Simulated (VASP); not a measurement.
# Al3Ni (P-6m2) in VASP: single point with PBE

Aim: the single point of Al3Ni with PBE.

Program: VASP 6.6.1. These are calculated values, not measurements. Logs are shortened: lines on timing, memory, paths and dates and some standing lists are left out, and cuts for length are marked.

## Step 1: The cell of the first run

It takes space group P-6m2 (No. 187, hexagonal). Conventional cell: a = 2.735 Å, b = 2.735 Å, c = 8.785 Å, α = 90.00°, β = 90.00°, γ = 120.00°. Al (site symmetry -6m2) has 12 Al at 2.70 to 2.74 Å within 3.6 Å. Within 3.6 Å of Al (site symmetry 3m) lie 9 Al at 2.70 to 2.74 Å and 3 Ni at 2.70 Å. Ni (site symmetry -6m2) has 6 Al at 2.70 Å and 6 Ni at 2.74 Å within 3.6 Å.

## Step 2: Single point, PBE, collinear spin, ferromagnetic start

Input file INCAR:

```
SYSTEM = Al3Ni
PREC = Accurate
ENCUT = 520
EDIFF = 1E-7
ISMEAR = 0
SIGMA = 0.1
LREAL = .FALSE.
LASPH = .TRUE.
NELM = 150
ALGO = Normal
ISIF = 2
LWAVE = .FALSE.
LCHARG = .FALSE.
ISPIN = 2
MAGMOM = 0 0 0 2
LORBIT = 11
LMAXMIX = 4
GGA = PE
NBANDS = 22
```

Input file KPOINTS:

```
regular mesh
0
G
  6 6 2
  0 0 0
```

Input file POSCAR:

```
Al3Ni
1.0
    2.7350166700      0.0000000000      0.0000000000
   -1.3675083300      2.3685939100      0.0000000000
    0.0000000000      0.0000000000      8.7847828100
Al Ni
3 1
Direct
    0.3333333300      0.6666666700      0.5000000000
    0.6666666700      0.3333333300      0.2500000000
    0.6666666700      0.3333333300      0.7500000000
    0.3333333300      0.6666666700      0.0000000000
```

Potentials or basis: VASP PAW PBE potentials, release 64 (Al, Ni).

Started as:

```bash
$ cat potpaw_PBE.64/Al/POTCAR potpaw_PBE.64/Ni/POTCAR > POTCAR
$ mpirun -np 1 vasp_std > vasp.out
```

OUTCAR:

```text
SYSTEM = Al3Ni
   PREC = Accurate
   ENCUT = 520
   EDIFF = 1E-7
   ISMEAR = 0
   LREAL = .FALSE.
   LASPH = .TRUE.
   NELM = 150
   ISIF = 2
   ISPIN = 2
   LORBIT = 11
   GGA = PE

 ion  position               nearest neighbor table
   1  0.333  0.667  0.500-   2 2.70   3 2.70   2 2.70   3 2.70   2 2.70   3 2.70
   2  0.667  0.333  0.250-   1 2.70   4 2.70   1 2.70   4 2.70   1 2.70   4 2.70
   3  0.667  0.333  0.750-   1 2.70   4 2.70   1 2.70   4 2.70   1 2.70   4 2.70
   4  0.333  0.667  0.000-   2 2.70   3 2.70   2 2.70   3 2.70   2 2.70   3 2.70

  LATTYP: Found a hexagonal cell.
 ALAT       =     2.7350166700
 C/A-ratio  =     3.2119668251

  Lattice vectors:

 A1 = (   2.7350166700,   0.0000000000,   0.0000000000)
 A2 = (  -1.3675083300,   2.3685939100,   0.0000000000)
 A3 = (   0.0000000000,   0.0000000000,   8.7847828100)

Analysis of symmetry for initial positions (statically):
=====================================================================
 Subroutine PRICEL returns:
 Original cell was already a primitive cell.

 Routine SETGRP: Setting up the symmetry group for a
 hexagonal supercell.

 Subroutine GETGRP returns: Found 12 space group operations
 (whereof 12 operations were pure point group operations)
 out of a pool of 24 trial point group operations.

The static configuration has the point symmetry D_3h.

Analysis of symmetry for dynamics (positions and initial velocities):
=====================================================================
 Subroutine PRICEL returns:
 Original cell was already a primitive cell.

 Routine SETGRP: Setting up the symmetry group for a
 hexagonal supercell.

 Subroutine GETGRP returns: Found 12 space group operations
 (whereof 12 operations were pure point group operations)
 out of a pool of 24 trial point group operations.

The dynamic configuration has the point symmetry D_3h.

Analysis of structural, dynamic, and magnetic symmetry:
=====================================================================
 Subroutine PRICEL returns:
 Original cell was already a primitive cell.

 Routine SETGRP: Setting up the symmetry group for a
 hexagonal supercell.

 Subroutine GETGRP returns: Found 12 space group operations
 (whereof 12 operations were pure point group operations)
 out of a pool of 24 trial point group operations.

The overall configuration has the point symmetry D_3h.

 Subroutine INISYM returns: Found 12 space group operations
 (whereof 12 operations are pure point group operations),
 and found     1 'primitive' translations

----------------------------------------------------------------------------------------

                                     Primitive cell

  volume of cell :      56.9091

  direct lattice vectors                    reciprocal lattice vectors
     2.735016670  0.000000000  0.000000000     0.365628484  0.211095704  0.000000000
    -1.367508330  2.368593910  0.000000000     0.000000000  0.422191409  0.000000000
     0.000000000  0.000000000  8.784782810     0.000000000  0.000000000  0.113833207

  length of vectors
     2.735016670  2.735016662  8.784782810     0.422191408  0.422191409  0.113833207

  position of ions in fractional coordinates (direct lattice)
     0.333333330  0.666666670  0.500000000
     0.666666670  0.333333330  0.250000000
     0.666666670  0.333333330  0.750000000
     0.333333330  0.666666670  0.000000000

  ion indices of the primitive-cell ions
   primitive index   ion index
                 1           1
                 2           2
                 3           3
                 4           4

----------------------------------------------------------------------------------------

 KPOINTS: regular mesh

Automatic generation of k-mesh.
 Grid dimensions read from file:
 generate k-points for:    6    6    2

 Generating k-lattice:

  Cartesian coordinates                     Fractional coordinates (reciprocal lattice)
     0.060938081  0.035182617  0.000000000     0.166666667  0.000000000  0.000000000
     0.000000000  0.070365235  0.000000000     0.000000000  0.166666667  0.000000000
     0.000000000  0.000000000  0.056916603     0.000000000  0.000000000  0.500000000

  Length of vectors
     0.070365235  0.070365235  0.056916603

  Shift w.r.t. Gamma in fractional coordinates (k-lattice)
     0.000000000  0.000000000  0.000000000

 Subroutine IBZKPT returns following result:
 ===========================================

 Found     14 irreducible k-points:

 Following reciprocal coordinates:
            Coordinates               Weight
  0.000000  0.000000  0.000000      1.000000
  0.166667  0.000000  0.000000      6.000000
  0.333333  0.000000  0.000000      6.000000
  0.500000  0.000000  0.000000      3.000000
  0.166667  0.166667  0.000000      6.000000
  0.333333  0.166667  0.000000     12.000000
  0.333333  0.333333  0.000000      2.000000
  0.000000  0.000000  0.500000      1.000000
  0.166667  0.000000  0.500000      6.000000
  0.333333  0.000000  0.500000      6.000000
  0.500000  0.000000  0.500000      3.000000
  0.166667  0.166667  0.500000      6.000000
  0.333333  0.166667  0.500000     12.000000
  0.333333  0.333333  0.500000      2.000000
   k-points           NKPTS =     14   k-points in BZ     NKDIM =     14   number of bands    NBANDS=     22
   number of dos      NEDOS =    301   number of ions     NIONS =      4
   total plane-waves  NPLWV =  28000
   dimension x,y,z NGX =    20 NGY =   20 NGZ =   70
   dimension x,y,z NGXF=    40 NGYF=   40 NGZF=  140
   ions per type =               3   1
   NGX,Y,Z   is equivalent  to a cutoff of  12.16, 12.16, 13.25 a.u.
   NGXF,Y,Z  is equivalent  to a cutoff of  24.31, 24.31, 26.49 a.u.
 SYSTEM =  Al3Ni
   PREC   = accura    normal or accurate (medium, high low for compatibility)
   ISTART =      0    job   : 0-new  1-cont  2-samecut
   ICHARG =      2    charge: 1-file 2-atom 10-const
   ISPIN  =      2    spin polarized calculation?
   LNONCOLLINEAR =      F non collinear calculations
   LSORBIT =      F    spin-orbit coupling
   LASPH  =      T    aspherical Exc in radial PAW
   ENCUT  =  520.0 eV  38.22 Ry    6.18 a.u.   5.09  5.09 16.33*2*pi/ulx,y,z
   NELM   =    150;   NELMIN=  2; NELMDL= -5     # of ELM steps
   EDIFF  = 0.1E-06   stopping-criterion for ELM
   LREAL  =      F    real-space projection
   EDIFFG = 0.1E-05   stopping-criterion for IOM
   NSW    =      0    number of steps for IOM
   IBRION =     -1    ionic relax: 0-MD 1-quasi-New 2-CG
   NFREE  =      0    steps in history (QN), initial steepest desc. (CG)
   ISIF   =      2    stress and relaxation
   ISYM   =      2    0-nonsym 1-usesym 2-fastsym
   POTIM  = 0.5000    time-step for ionic-motion
   TEBEG  =    0.0;   TEEND  =   0.0 temperature during run
   PSTRESS=    0.0 pullay stress
   NELECT =      19.0000    total number of electrons
   NUPDOWN=      -1.0000    fix difference up-down
   EMIN   =  10.00;   EMAX   =-10.00  energy-range for DOS
   EFERMI =   0.00;   METHOD = LEGACY
   ISMEAR =     0;   SIGMA  =   0.10  broadening in eV -4-tet -1-fermi 0-gaus
   EFERMI_NEDOS =   21; number of points for ismear=-14 and -15
   IALGO  =     38    algorithm
   IMIX   =      4    mixing-type and parameters
     AMIX     =   0.40;   BMIX     =  1.00
     AMIX_MAG =   1.60;   BMIX_MAG =  1.00
  volume/ion in A,a.u.               =      14.23        96.01
  Fermi-wavevector in a.u.,A,eV,Ry     =   1.135705  2.146171 17.549142  1.289826
  Thomas-Fermi vector in A             =   2.272410
   LORBIT       =     11    0 simple, 1 ext, 2 COOP (PROOUT), +10 PAW based schemes
   GGA     = PE    functional components
   LHFCALC =     F    Hartree Fock is set to
   AEXX    =    0.0000 exact exchange contribution
   IVDW    =     0    specifies the selected vdW correction
   LEPSILON=     F    determine dielectric tensor
   LRPA    =     F    only Hartree local field effects (RPA)
 spin polarized calculation
 Gauss-broadening in eV      SIGMA  =   0.10
  energy-cutoff  :      520.00
  volume of cell :       56.91
 maximum number of plane-waves:      1545
   NGX = 11   NGY = 11   NGZ = 33

 number of electron      19.0000000 magnetization      -0.0000331

 number of electron      19.0000000 magnetization       0.0004054

 Free energy of the ion-electron system (eV)
  ---------------------------------------------------
  ext. energy  EPLUGINS =         0.00000000
  ---------------------------------------------------
  free energy    TOTEN  =       -16.86431042 eV

  energy without entropy =      -16.83713859  energy(sigma->0) =      -16.85072450

 E-fermi :   8.5537     XC(G=0): -10.9942

 val. band max:        8.5508632319   @ k =   0.3333   0.0000   0.0000
 cond. band min:       8.7232272124   @ k =   0.1667   0.1667   0.0000
 fundamental gap:      0.1723639805
 Fermi energy:         8.5536516830

 spin component 1

 k-point     1 :       0.0000    0.0000    0.0000
  band No.  band energies     occupation
      1      -2.9347      1.00000
      2      -1.0167      1.00000
      3       0.4579      1.00000
      4       4.9093      1.00000
      5       5.0885      1.00000
      6       7.3130      1.00000
[... 13 lines left out ...]
     20      23.1421      0.00000
     21      23.6007      0.00000

 k-point     2 :       0.1667    0.0000    0.0000
  band No.  band energies     occupation
      1      -2.2064      1.00000
      2      -0.3105      1.00000
      3       1.1899      1.00000
      4       5.3634      1.00000
      5       5.6675      1.00000
      6       7.1246      1.00000
[... 13 lines left out ...]
     20      21.4581      0.00000
     21      22.6029      0.00000
[... 246 lines left out ...]
      4       6.0942      1.00000
      5       6.1975      1.00000
      6       6.7854      1.00000
[... 13 lines left out ...]
     20      19.1103      0.00000
     21      19.4940      0.00000

 k-point    14 :       0.3333    0.3333    0.5000
  band No.  band energies     occupation
      1       5.2903      1.00000
      2       5.4110      1.00000
      3       5.6939      1.00000
      4       5.7909      1.00000
      5       6.2838      1.00000
      6       6.3056      1.00000
[... 13 lines left out ...]
     20      18.5738      0.00000
     21      18.9593      0.00000
 Fermi energy:         8.5536516830

 spin component 2

 k-point     1 :       0.0000    0.0000    0.0000
  band No.  band energies     occupation
      1      -2.9346      1.00000
      2      -1.0164      1.00000
      3       0.4580      1.00000
      4       4.9095      1.00000
      5       5.0885      1.00000
      6       7.3129      1.00000
[... 13 lines left out ...]
     20      23.1424      0.00000
     21      23.6008      0.00000

 k-point     2 :       0.1667    0.0000    0.0000
  band No.  band energies     occupation
      1      -2.2062      1.00000
      2      -0.3102      1.00000
      3       1.1899      1.00000
      4       5.3636      1.00000
      5       5.6675      1.00000
      6       7.1245      1.00000
[... 13 lines left out ...]
     20      21.4582      0.00000
     21      22.6030      0.00000
[... 246 lines left out ...]
      4       6.0944      1.00000
      5       6.1975      1.00000
      6       6.7855      1.00000
[... 13 lines left out ...]
     20      19.1104      0.00000
     21      19.4941      0.00000

 k-point    14 :       0.3333    0.3333    0.5000
  band No.  band energies     occupation
      1       5.2905      1.00000
      2       5.4112      1.00000
      3       5.6940      1.00000
      4       5.7910      1.00000
      5       6.2837      1.00000
      6       6.3056      1.00000
[... 13 lines left out ...]
     20      18.5739      0.00000
     21      18.9594      0.00000
 [bands above 21 left out]

------------------------ aborting loop because EDIFF is reached ----------------------------------------

  FORCE on cell =-STRESS in cart. coord.  units (eV):
  Direction    XX          YY          ZZ          XY          YZ          ZX
  --------------------------------------------------------------------------------------
  -------------------------------------------------------------------------------------
  Total        1.6326318      1.6326318     -1.1683094      0.0000000      0.0000000     -0.0000000
  in kB       45.9639374     45.9639371    -32.8917401      0.0000001      0.0000000     -0.0000000
  external PRESSURE =      19.6787114 kB  Pullay stress =       0.0000000 kB

 VOLUME and BASIS-vectors are now :
 -----------------------------------------------------------------------------
  energy-cutoff  :      520.00
  volume of cell :       56.91
      direct lattice vectors                 reciprocal lattice vectors
     2.735016670  0.000000000  0.000000000     0.365628484  0.211095704  0.000000000
    -1.367508330  2.368593910  0.000000000     0.000000000  0.422191409  0.000000000
     0.000000000  0.000000000  8.784782810     0.000000000  0.000000000  0.113833207

 POSITION                                       TOTAL-FORCE (eV/Angst)
 -----------------------------------------------------------------------------------
     -0.00000      1.57906      4.39239         0.000000     -0.000000      0.000000
      1.36751      0.78953      2.19620        -0.000000      0.000000     -1.781922
      1.36751      0.78953      6.58859        -0.000000      0.000000      1.781922
     -0.00000      1.57906      0.00000         0.000000     -0.000000      0.000000
 -----------------------------------------------------------------------------------
    total drift:                               -0.000001      0.000000     -0.000000

  FREE ENERGIE OF THE ION-ELECTRON SYSTEM (eV)
  ---------------------------------------------------
  free  energy   TOTEN  =       -16.8643104155 eV

  energy  without entropy=      -16.8371385869  energy(sigma->0) =      -16.85072450

 total charge

# of ion       s       p       d       tot
------------------------------------------
    1        0.433   0.391   0.000   0.824
    2        0.417   0.379   0.000   0.795
    3        0.417   0.379   0.000   0.795
    4        0.397   0.357   8.362   9.117
--------------------------------------------------
tot          1.663   1.505   8.362  11.531

 magnetization (x)

# of ion       s       p       d       tot
------------------------------------------
    1       -0.000   0.000   0.000   0.000
    2        0.000   0.000   0.000   0.000
    3        0.000   0.000   0.000   0.000
    4       -0.000   0.000  -0.000  -0.000
--------------------------------------------------
tot          0.000   0.000  -0.000   0.000
```

Run time: 2.4 min. Hardware: 1 thread of AMD EPYC 7R13, shared host; peak memory 0.17 GiB.

What came out:

- Free energy: -16.8643 eV
- Pressure: 2.0 GPa
- Largest force: 1.782 eV/Å
- Net moment: 0.00 μB per cell
- Valence electrons inside the program's atomic spheres: Al 0.82, 0.80; Ni 9.12

Forces on the atoms (eV/Å):
```
Al   0.000  0.000  0.000
Al   0.000  0.000 -1.782
Al   0.000  0.000  1.782
Ni   0.000  0.000  0.000
```

Stress tensor (GPa, compression positive):
```
 4.60  0.00  0.00
 0.00  4.60  0.00
 0.00  0.00 -3.29
```

Caveat: the k points lie up to 0.44 Å⁻¹ apart; the starting moments collapsed, and a magnetic state may lie lower; forces of over 1 eV/Å act on the atoms, so gaps and moduli don't describe the material at rest.
